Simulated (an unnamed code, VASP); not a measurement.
One calculation of ZnS, two programs

File POSCAR:

```
ZnS
1.0
    1.9036300238      1.0990613067      9.3541347981
   -1.9036300238      1.0990613067      9.3541347981
    0.0000000000     -2.1981226134      9.3541347981
Zn S
3 3
Direct
    0.9999789175      0.9999789175      0.9999789175
    0.2222813884      0.2222813884      0.2222813884
    0.4445836769      0.4445836769      0.4445836769
    0.0859345815      0.0859345815      0.0859345815
    0.5305011283      0.5305011283      0.5305011283
    0.3080641522      0.3080641522      0.3080641522
```

The input INCAR.step1:

```
SYSTEM = ZnS
PREC = Accurate
ENCUT = 520
ISMEAR = 0
SIGMA = 0.05
LREAL = .FALSE.
LASPH = .TRUE.
NELM = 100
NBANDS = 36
GGA = PE
ALGO = Normal
EDIFF = 1E-4
LWAVE = .TRUE.
LCHARG = .FALSE.
```

INCAR.step2

```
SYSTEM = ZnS
PREC = Accurate
ENCUT = 520
EDIFF = 1E-6
ISMEAR = 0
SIGMA = 0.05
LREAL = .FALSE.
LASPH = .TRUE.
NELM = 100
ALGO = Normal
ISIF = 2
LWAVE = .FALSE.
LCHARG = .FALSE.
METAGGA = R2SCAN
LMIXTAU = .TRUE.
NBANDS = 36
ISTART = 1
```

KPOINTS

```
regular mesh
0
G
  6 6 6
  0 0 0
```

Input for the unnamed code:

```yaml
crystal:
  lattice:
    - [1.9036300238, 1.0990613067, 9.3541347981]
    - [-1.9036300238, 1.0990613067, 9.3541347981]
    - [0.0, -2.1981226134, 9.3541347981]
  atoms:
    - { symbol: Zn, position: [0.9999789175, 0.9999789175, 0.9999789175] }
    - { symbol: Zn, position: [0.2222813884, 0.2222813884, 0.2222813884] }
    - { symbol: Zn, position: [0.4445836769, 0.4445836769, 0.4445836769] }
    - { symbol: S, position: [0.0859345815, 0.0859345815, 0.0859345815] }
    - { symbol: S, position: [0.5305011283, 0.5305011283, 0.5305011283] }
    - { symbol: S, position: [0.3080641522, 0.3080641522, 0.3080641522] }
basis:
  ecutwfc: 500
kpoints:
  mp_grid: { grid: [6, 6, 6] }
hamiltonian:
  xc: r2scan
scf:
  occupations: { method: gaussian, width: 0.05 }
output:
  forces: true
  stress: true
  eigenvalues: true
```

Change from the starting cell: all S atoms moved +0.075 Å, as atom 4 along Cartesian [0 0 1].

Alike in both runs: task single point; functional r2SCAN; k mesh 6 × 6 × 6; occupations gaussian, width 0.05 eV; no spin polarisation.

```csv
,VASP,unnamed code
version,VASP 6.6.1,unnamed code
potentials or method,"VASP PAW PBE potentials, release 64 (Zn, S)","scalar-relativistic, plane waves, PAW"
plane-wave cutoff (eV),520,500
valence electrons in the cell,54,54
```

VASP gave:

* gap on the k mesh at the Fermi level (eV): 2.78
* least direct gap on the mesh (eV): 2.78
* pressure (GPa): 0.3
* traceless stress, the component that is largest in VASP (GPa): -1.73
* rms of the force components (eV/Å): 0.212

Task: What did the unnamed code give for the same quantities?

Result: gap on the k mesh at the Fermi level (eV): 2.77; least direct gap on the mesh (eV): 2.77; pressure (GPa): 0.3; traceless stress, the component that is largest in VASP (GPa): -1.71; rms of the force components (eV/Å): 0.212.

VASP's potentials were made for PBE, not for r2SCAN. Atom by atom the forces differ by 0.000 eV/Å (rms over components).

Run times:

|  | unnamed code | VASP |
| --- | --- | --- |
| wall time | 32 s | not given |
| run on | 1 thread | 1 core |
| processor | Arm Neoverse V1 | Intel Xeon 6975P-C (Granite Rapids) |
| launch command | `dft run input.yaml --threads 1 --pin off --max-ram 2560MiB --backend cpu --events-out ev --progress --plain --runs-dir out` | `mpirun -np 1 vasp_std > vasp.out` |

Each time is that of a single run on a host shared with other jobs, which can slow it. A run may also have computed things that aren't shown. The unnamed code was a development build.
